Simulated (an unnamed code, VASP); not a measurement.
## One calculation of Sn, two programs

File POSCAR:

```
Sn
1.0
    3.4688966421     -2.2926753134      0.0000000000
    3.4688966421      2.2926753134      0.0000000000
    0.0000000000      0.0000000000      9.3523939792
Sn
4
Direct
    0.8500000000      0.1500000000      0.1170000000
    0.6500000000      0.3500000000      0.6170000000
    0.1500000000      0.8500000000      0.8830000000
    0.3500000000      0.6500000000      0.3830000000
```

File INCAR.step1:

```
PREC = Accurate ; ENCUT = 600
ISMEAR = 0 ; SIGMA = 0.1
LREAL = False ; LASPH = True
NELM = 100 ; GGA = PE
ALGO = Normal ; EDIFF = 1E-4
LWAVE = True ; LCHARG = False
```

Contents of INCAR.step2:

```
PREC = Accurate ; ENCUT = 600
EDIFF = 1E-6 ; ISMEAR = 0
SIGMA = 0.1 ; LREAL = False
LASPH = True ; NELM = 100
ALGO = Normal ; ISIF = 3
LWAVE = False ; LCHARG = False
METAGGA = R2SCAN ; LMIXTAU = True
IBRION = 2 ; NSW = 90
EDIFFG = -0.04 ; ISTART = 1
```

File KPOINTS:

```
Automatic mesh
0
Gamma
  4 4 2
```

Input for the unnamed code:

```yaml
crystal:
  lattice:
    - [3.4688966421, -2.2926753134, 0.0]
    - [3.4688966421, 2.2926753134, 0.0]
    - [0.0, 0.0, 9.3523939792]
  atoms:
    - { symbol: Sn, position: [0.85, 0.15, 0.117] }
    - { symbol: Sn, position: [0.65, 0.35, 0.617] }
    - { symbol: Sn, position: [0.15, 0.85, 0.883] }
    - { symbol: Sn, position: [0.35, 0.65, 0.383] }
basis:
  ecutwfc: 500
kpoints:
  mp_grid: { grid: [4, 4, 2] }
hamiltonian:
  xc: r2scan
scf:
  occupations: { method: gaussian, width: 0.1 }
  lower_state_search: "off"
output:
  forces: true
  stress: true
  eigenvalues: true
relax:
  adjacent_minimum: "off"
  f_tol: 0.04
  max_steps: 70
  cell: { stress_tol: 0.4 }
```

Alike in both runs: task relaxation of cell and atoms; functional r2SCAN; k mesh 4 × 4 × 2; occupations gaussian, width 0.1 eV; no spin polarisation.

```csv
,VASP,unnamed code
version,VASP 6.6.1,unnamed code
potentials or method,"VASP PAW PBE potentials, release 64 (Sn_d)","scalar-relativistic, plane waves, PAW"
plane-wave cutoff (eV),600,500
valence electrons in the cell,56,56
```

```tsv
	VASP	unnamed code	unnamed code less VASP
gap on the k mesh at the Fermi level, each at its own relaxed structure (eV)	none	none	-
relaxed volume (Å³/atom)	29.86	26.66	-3.202
relaxed length of the cell vector where the two differ most in proportion (Å)	10.787	8.345	-2.4421
```

VASP's potentials were made for PBE, not for r2SCAN. A gap of «none» marks a metal or a gap that the smearing closes. One of these differences is far larger than is usual between the two programs; its cause wasn't traced.

The k mesh is coarse, so the values compare programs but aren't converged. Noted on VASP's run: the volume moved by over 15 %.
